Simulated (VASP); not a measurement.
Runs of VASP 6.6.1 on MnHg. The structure is that of space group Pm-3m (No. 221), or close to it. The cells are those of the table. 

| task | cell | gap on the mesh (eV) | pressure (GPa) | moment (μB) |
| --- | --- | --- | --- | --- |
| single point | a = 3.266, b = 3.266, c = 3.291 Å, 2 atoms | none | (b) | 3.81 |
| single point | a = 3.352, b = 3.352, c = 3.378 Å, 2 atoms | none | -1.9 | 4.03 |
| single point | a = 3.310, b = 3.310, c = 3.335 Å, 2 atoms | none | (a) | 3.96 |
| electric field gradients | a = 3.288, b = 3.288, c = 3.313 Å, 2 atoms | none | 2.5 | 3.90 |
| electric field gradients | a = 3.352, b = 3.352, c = 3.378 Å, 2 atoms | none | -1.9 | 4.03 |

Alike in all rows: level PBE; potentials or basis VASP PAW PBE potentials, release 64 (Mn_pv, Hg); spin collinear, ferromagnetic start; k mesh 11 × 11 × 11; cutoff (eV) 520; smearing fermi-dirac 0.05 eV.

**Question.** Fill in the values left out.

**Answer.** (a) 1.0; (b) 4.0.

Caveats: spin-orbit coupling is left out, which moves the levels of the heavy elements; the cell stands under pressure (at least some runs).

A k mesh can miss the band edges, and the runs leave out spin-orbit coupling on Hg.

A gap of «none» marks levels without a gap at the run's occupations.

Timing: 5 timed runs behind this (inputs of 2 atoms) took 76 s to 3.5 min of wall time each (median 1.8 min), on one MPI rank of AMD EPYC 9R45 (Zen 5) or Intel Xeon Platinum 8488C (Sapphire Rapids). Launch command: `mpirun -np 1 vasp_std > vasp.out`. The hosts were shared with other jobs.
